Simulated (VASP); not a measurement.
MoW2, 6 atoms in the cell. The typed cell holds 6 atoms: a = 4.494 Å, b = 5.270 Å, c = 5.268 Å, α = 95.29°, β = 115.26°, γ = 115.23°. 

- Program: VASP 6.6.1
- Task: single point
- Functional: PBE
- Potentials or basis: VASP PAW PBE potentials, release 64 (Mo_sv, W_sv)
- Cutoff: 520 eV
- k mesh: 6 × 6 × 6
- Occupations: gaussian, width 0.2 eV
- Spin: no spin polarisation
- Dipole correction: no
- Further INCAR settings: ALGO = Fast; EDIFF = 1e-06; NBANDS = 51

Potentials or basis: VASP PAW PBE potentials, release 64 (Mo_sv, W_sv).

Launch:

```console
$ cat potpaw_PBE.64/Mo_sv/POTCAR potpaw_PBE.64/W_sv/POTCAR > POTCAR
$ mpirun -np 1 vasp_std > vasp.out
```

Hardware: 1 thread of Intel(R) Xeon(R) Platinum 8488C (Sapphire Rapids) (shared host).

Problem. How long does it take, and how much memory?

Solution. Run time: 8.2 min on 1 thread of Intel(R) Xeon(R) Platinum 8488C (Sapphire Rapids), on a shared host, peak memory 0.53 GiB. Counts: scf iterations 15, k points 112.
